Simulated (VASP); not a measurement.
Wanted: the native input for a VASP 6.6.1 run.

```
Task                   : relaxation of cell and atoms
Functional             : PBE
Potentials or basis    : VASP PAW PBE potentials, release 64 (Cs_sv, B, H)
Cutoff                 : 500 eV
k mesh                 : 9 × 9 × 2
Occupations            : gaussian, width 0.1 eV
Spin                   : no spin polarisation
Dipole correction      : no
Further INCAR settings : ALGO = Normal; EDIFF = 1e-07; IBRION = 2; EDIFFG = -0.04; NSW = 90; ISIF = 3
```

The structure of CsBH2 lies in POSCAR:

```
CsBH2
1.0
    2.3636217700      0.0000000000      0.0000000000
   -1.1818108800      2.0469565000      0.0000000000
    0.0000000000      0.0000000000      8.9130133200
Cs B H
1 1 2
Direct
    0.0000000000      0.0000000000      0.5000000000
    0.6666666700      0.3333333300      0.0000000000
    0.0000000000      0.0000000000      0.8722715000
    0.0000000000      0.0000000000      0.1277285000
```

One way to write it, as run:

INCAR

```
PREC = Accurate ; ENCUT = 500
EDIFF = 1E-7 ; ISMEAR = 0
SIGMA = 0.1 ; LREAL = False
LASPH = True ; NELM = 120
ALGO = Normal ; ISIF = 3
LWAVE = False ; LCHARG = False
GGA = PE ; IBRION = 2
NSW = 90 ; EDIFFG = -0.04
GGA_COMPAT = False ; NELMIN = 4
```

KPOINTS

```
Automatic mesh
0
Gamma
  9 9 2
```

Potentials or basis: VASP PAW PBE potentials, release 64 (Cs_sv, B, H).

The run is started by

```bash
$ cat potpaw_PBE.64/Cs_sv/POTCAR potpaw_PBE.64/B/POTCAR potpaw_PBE.64/H/POTCAR > POTCAR
$ mpirun -np 1 vasp_std > vasp.out
```

Results of the run:

```
Relaxed volume                        : 18.63 Å³/atom
Relaxed cell                          : a = 3.741 Å, b = 3.741 Å, c = 6.147 Å, α = 90.00°, β = 90.00°, γ = 120.00°
Space group after relaxing (to 0.1 Å) : P-6m2 (No. 187)
Pressure after relaxing               : -0.1 GPa
Largest force after relaxing          : 0.009 eV/Å
Band gap on the k mesh                : zero (bands 7 and 8 overlap by 0.24 eV)
```

Caveat: the volume moved by over 15 % at a fixed basis, so the end points are rough; spin-orbit coupling is left out, which moves the levels of the heavy elements.

Run time: 7.7 min on 1 thread of Intel(R) Xeon(R) Processor (Emerald Rapids) (shared host), peak memory 0.17 GiB.
